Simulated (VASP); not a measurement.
# SiO2 (P6_3/mmc) in VASP: notebook

The runs below take SiO2 through single point, with PBE.

Program: VASP 6.6.1. These are calculated values, not measurements. Logs are shortened: lines on timing, memory, paths and dates and some standing lists are left out, and cuts for length are marked.

## Step 1: The cell of the first run

It takes space group P6_3/mmc (No. 194, hexagonal). Conventional cell: a = 5.052 Å, b = 5.052 Å, c = 8.270 Å, α = 90.00°, β = 90.00°, γ = 120.00°. Si (site symmetry 3m) has 4 O at 1.55 Å within 2.1 Å. Within 2.1 Å of O (site symmetry -6m2) lie 2 Si at 1.55 Å. Within 2.1 Å of O (site symmetry 2/m) lie 2 Si at 1.55 Å.

## Step 2: Single point, PBE

INCAR reads:

```
ALGO     = Normal         # electronic algorithm
EDIFF    = 1E-6           # SCF threshold, eV
ENCUT    = 520            # plane-wave cutoff, eV
GGA      = PE             # functional
ISIF     = 2              # what is computed and relaxed
ISMEAR   = 0              # smearing method
LASPH    = T              # aspherical terms in the spheres
LCHARG   = F              # write CHGCAR
LREAL    = F              # projectors in reciprocal space
LWAVE    = F              # write WAVECAR
NBANDS   = 44             # bands
NELM     = 60             # most SCF steps
PREC     = Accurate       # precision mode
SIGMA    = 0.1            # smearing width, eV
```

KPOINTS reads:

```
k-points
0
Gamma
  6 6 2
```

POSCAR reads:

```
SiO2
1.0
    5.0520000000      0.0000000000      0.0000000000
   -2.5260000000      4.3751603399      0.0000000000
    0.0000000000      0.0000000000      8.2700000000
Si O
4 8
Direct
    0.3333333333      0.6666666667      0.0620000000
    0.6666666667      0.3333333333      0.5620000000
    0.3333333333      0.6666666667      0.4380000000
    0.6666666667      0.3333333333      0.9380000000
    0.3333333333      0.6666666667      0.2500000000
    0.6666666667      0.3333333333      0.7500000000
    0.5000000000      0.0000000000      0.0000000000
    0.5000000000      0.5000000000      0.5000000000
    0.0000000000      0.5000000000      0.0000000000
    0.5000000000      0.0000000000      0.5000000000
    0.5000000000      0.5000000000      0.0000000000
    0.0000000000      0.5000000000      0.5000000000
```

Potentials or basis: VASP PAW PBE potentials, release 64 (Si, O).

Run with:

```bash
$ cat potpaw_PBE.64/Si/POTCAR potpaw_PBE.64/O/POTCAR > POTCAR
$ mpirun -np 1 vasp_std > vasp.out
```

OUTCAR:

```text
EDIFF = 1E-6
   ENCUT = 520
   GGA = PE
   ISIF = 2
   ISMEAR = 0
   LASPH = T
   LREAL = F
   NELM = 60
   PREC = Accurate

 ion  position               nearest neighbor table
   1  0.333  0.667  0.062-   7 1.55   9 1.55  11 1.55   5 1.55   4 3.09   4 3.09   4 3.09   3 3.11

   2  0.667  0.333  0.562-  10 1.55  12 1.55   8 1.55   6 1.55   3 3.09   3 3.09   3 3.09   4 3.11

   3  0.333  0.667  0.438-  10 1.55  12 1.55   8 1.55   5 1.55   2 3.09   2 3.09   2 3.09   1 3.11

   4  0.667  0.333  0.938-   7 1.55   9 1.55  11 1.55   6 1.55   1 3.09   1 3.09   1 3.09   2 3.11

   5  0.333  0.667  0.250-   1 1.55   3 1.55
   6  0.667  0.333  0.750-   2 1.55   4 1.55
   7  0.500  0.000  0.000-   1 1.55   4 1.55
   8  0.500  0.500  0.500-   2 1.55   3 1.55
   9  0.000  0.500  0.000-   1 1.55   4 1.55
  10  0.500  0.000  0.500-   2 1.55   3 1.55
  11  0.500  0.500  0.000-   1 1.55   4 1.55
  12  0.000  0.500  0.500-   2 1.55   3 1.55

  LATTYP: Found a hexagonal cell.
 ALAT       =     5.0520000000
 C/A-ratio  =     1.6369754553

  Lattice vectors:

 A1 = (   5.0520000000,   0.0000000000,   0.0000000000)
 A2 = (  -2.5260000000,   4.3751603399,   0.0000000000)
 A3 = (   0.0000000000,   0.0000000000,   8.2700000000)

Analysis of symmetry for initial positions (statically):
=====================================================================
 Subroutine PRICEL returns:
 Original cell was already a primitive cell.

 Routine SETGRP: Setting up the symmetry group for a
 hexagonal supercell.

 Subroutine GETGRP returns: Found 24 space group operations
 (whereof 12 operations were pure point group operations)
 out of a pool of 24 trial point group operations.

The static configuration has the point symmetry D_3d.
 The point group associated with its full space group is D_6h.

Analysis of symmetry for dynamics (positions and initial velocities):
=====================================================================
 Subroutine PRICEL returns:
 Original cell was already a primitive cell.

 Routine SETGRP: Setting up the symmetry group for a
 hexagonal supercell.

 Subroutine GETGRP returns: Found 24 space group operations
 (whereof 12 operations were pure point group operations)
 out of a pool of 24 trial point group operations.

The dynamic configuration has the point symmetry D_3d.
 The point group associated with its full space group is D_6h.

 Subroutine INISYM returns: Found 24 space group operations
 (whereof 12 operations are pure point group operations),
 and found     1 'primitive' translations

----------------------------------------------------------------------------------------

                                     Primitive cell

  volume of cell :     182.7944

  direct lattice vectors                    reciprocal lattice vectors
     5.052000000  0.000000000  0.000000000     0.197941409  0.114281526  0.000000000
    -2.526000000  4.375160340  0.000000000     0.000000000  0.228563052  0.000000000
     0.000000000  0.000000000  8.270000000     0.000000000  0.000000000  0.120918984

  length of vectors
     5.052000000  5.052000000  8.270000000     0.228563052  0.228563052  0.120918984

  position of ions in fractional coordinates (direct lattice)
     0.333333333  0.666666667  0.062000000
     0.666666667  0.333333333  0.562000000
     0.333333333  0.666666667  0.438000000
     0.666666667  0.333333333  0.938000000
     0.333333333  0.666666667  0.250000000
     0.666666667  0.333333333  0.750000000
     0.500000000  0.000000000  0.000000000
     0.500000000  0.500000000  0.500000000
     0.000000000  0.500000000  0.000000000
     0.500000000  0.000000000  0.500000000
     0.500000000  0.500000000  0.000000000
     0.000000000  0.500000000  0.500000000

  ion indices of the primitive-cell ions
   primitive index   ion index
                 1           1
                 2           2
                 3           3
                 4           4
                 5           5
                 6           6
                 7           7
                 8           8
[... 48 lines left out ...]
     AMIX_MAG =   1.60;   BMIX_MAG =  1.00
  volume/ion in A,a.u.               =      15.23       102.80
  Fermi-wavevector in a.u.,A,eV,Ry     =   1.153844  2.180450 18.114208  1.331357
  Thomas-Fermi vector in A             =   2.290485
   LORBIT       =      0    0 simple, 1 ext, 2 COOP (PROOUT), +10 PAW based schemes
   GGA     = PE    functional components
   LHFCALC =     F    Hartree Fock is set to
   AEXX    =    0.0000 exact exchange contribution
   IVDW    =     0    specifies the selected vdW correction
   LEPSILON=     F    determine dielectric tensor
   LRPA    =     F    only Hartree local field effects (RPA)
 non-spin polarized calculation
 Gauss-broadening in eV      SIGMA  =   0.10
  energy-cutoff  :      520.00
  volume of cell :      182.79
 maximum number of plane-waves:      4942
 NGX is ok and might be reduce to    40

 number of electron      64.0000051 magnetization

 Free energy of the ion-electron system (eV)
  ---------------------------------------------------
  ext. energy  EPLUGINS =         0.00000000
  ---------------------------------------------------
  free energy    TOTEN  =       -93.14751305 eV

  energy without entropy =      -93.14751305  energy(sigma->0) =      -93.14751305

 E-fermi :   0.2967     XC(G=0):  -7.8566

 val. band max:       -0.1704208084   @ k =   0.5000   0.0000   0.0000
 cond. band min:       5.4990338243   @ k =   0.0000   0.0000   0.0000
 fundamental gap:      5.6694546327
 Fermi energy:         0.2967060959

 k-point     1 :       0.0000    0.0000    0.0000
  band No.  band energies     occupation
      1     -20.1847      2.00000
      2     -19.7547      2.00000
      3     -18.5487      2.00000
      4     -17.9116      2.00000
      5     -17.9116      2.00000
      6     -17.8923      2.00000
[... 36 lines left out ...]
     43      11.7796      0.00000
     44      12.3998      0.00000
[... 570 lines left out ...]
      4     -18.9684      2.00000
      5     -17.9268      2.00000
      6     -17.9268      2.00000
[... 36 lines left out ...]
     43      12.0099      0.00000
     44      12.0756      0.00000

------------------------ aborting loop because EDIFF is reached ----------------------------------------

  FORCE on cell =-STRESS in cart. coord.  units (eV):
  Direction    XX          YY          ZZ          XY          YZ          ZX
  --------------------------------------------------------------------------------------
  -------------------------------------------------------------------------------------
  Total       28.1089863     28.1089863     25.4018303      0.0000000      0.0000000     -0.0000000
  in kB      246.3729034    246.3729034    222.6449081      0.0000000      0.0000000     -0.0000000
  external PRESSURE =     238.4635716 kB  Pullay stress =       0.0000000 kB

 VOLUME and BASIS-vectors are now :
 -----------------------------------------------------------------------------
  energy-cutoff  :      520.00
  volume of cell :      182.79
      direct lattice vectors                 reciprocal lattice vectors
     5.052000000  0.000000000  0.000000000     0.197941409  0.114281526  0.000000000
    -2.526000000  4.375160340  0.000000000     0.000000000  0.228563052  0.000000000
     0.000000000  0.000000000  8.270000000     0.000000000  0.000000000  0.120918984

 POSITION                                       TOTAL-FORCE (eV/Angst)
 -----------------------------------------------------------------------------------
     -0.00000      2.91677      0.51274        -0.000000      0.000000      0.432048
      2.52600      1.45839      4.64774         0.000000     -0.000000      0.432048
     -0.00000      2.91677      3.62226        -0.000000     -0.000000     -0.432048
      2.52600      1.45839      7.75726        -0.000000     -0.000000     -0.432048
     -0.00000      2.91677      2.06750         0.000000      0.000000      0.000000
      2.52600      1.45839      6.20250        -0.000000     -0.000000      0.000000
      2.52600      0.00000      0.00000        -0.000000      0.000000      0.000000
      1.26300      2.18758      4.13500         0.000000      0.000000      0.000000
     -1.26300      2.18758      0.00000         0.000000      0.000000      0.000000
      2.52600      0.00000      4.13500         0.000000      0.000000      0.000000
      1.26300      2.18758      0.00000         0.000000      0.000000      0.000000
     -1.26300      2.18758      4.13500         0.000000      0.000000      0.000000
 -----------------------------------------------------------------------------------
    total drift:                               -0.000001      0.000001     -0.000000

  FREE ENERGIE OF THE ION-ELECTRON SYSTEM (eV)
  ---------------------------------------------------
  free  energy   TOTEN  =       -93.1475130529 eV

  energy  without entropy=      -93.1475130529  energy(sigma->0) =      -93.14751305
```

Run time: 77 s. Hardware: 1 thread of Intel Xeon Platinum 8488C (Sapphire Rapids), shared host; peak memory 0.33 GiB.

Results:

```yaml
Free_energy: -93.1475 eV
Pressure: 23.8 GPa
Largest_force: 0.432 eV/Å
Band_gap_on_the_k_mesh: 5.67 eV (least direct gap 5.68 eV)
```

Forces on the atoms (eV/Å):
```
Si   0.000  0.000  0.432
Si   0.000  0.000  0.432
Si   0.000  0.000 -0.432
Si   0.000  0.000 -0.432
O    0.000  0.000  0.000
O    0.000  0.000  0.000
O    0.000  0.000  0.000
O    0.000  0.000  0.000
O    0.000  0.000  0.000
O    0.000  0.000  0.000
O    0.000  0.000  0.000
O    0.000  0.000  0.000
```

Levels at points of the mesh, in eV from the valence-band top:
| k point | band 29 | band 30 | band 31 | band 32 | band 33 | band 34 | band 35 | band 36 |
| --- | --- | --- | --- | --- | --- | --- | --- | --- |
| (0.00, 0.00, 0.00) | -0.02 | -0.01 | -0.01 | -0.01 | 5.67 | 8.24 | 8.39 | 8.70 |
| (0.50, 0.00, 0.00) | -1.17 | -0.95 | -0.77 | 0.00 | 7.95 | 8.22 | 8.68 | 9.77 |
| (0.00, 0.00, 0.50) | -0.53 | -0.53 | -0.01 | -0.01 | 6.46 | 6.46 | 9.14 | 9.14 |
| (0.50, 0.00, 0.50) | -0.91 | -0.91 | -0.40 | -0.40 | 8.24 | 8.24 | 8.78 | 8.78 |

Caveat: the cell stands under pressure. A k mesh can miss the band edges.

(Part 1 of 2 ends here.)
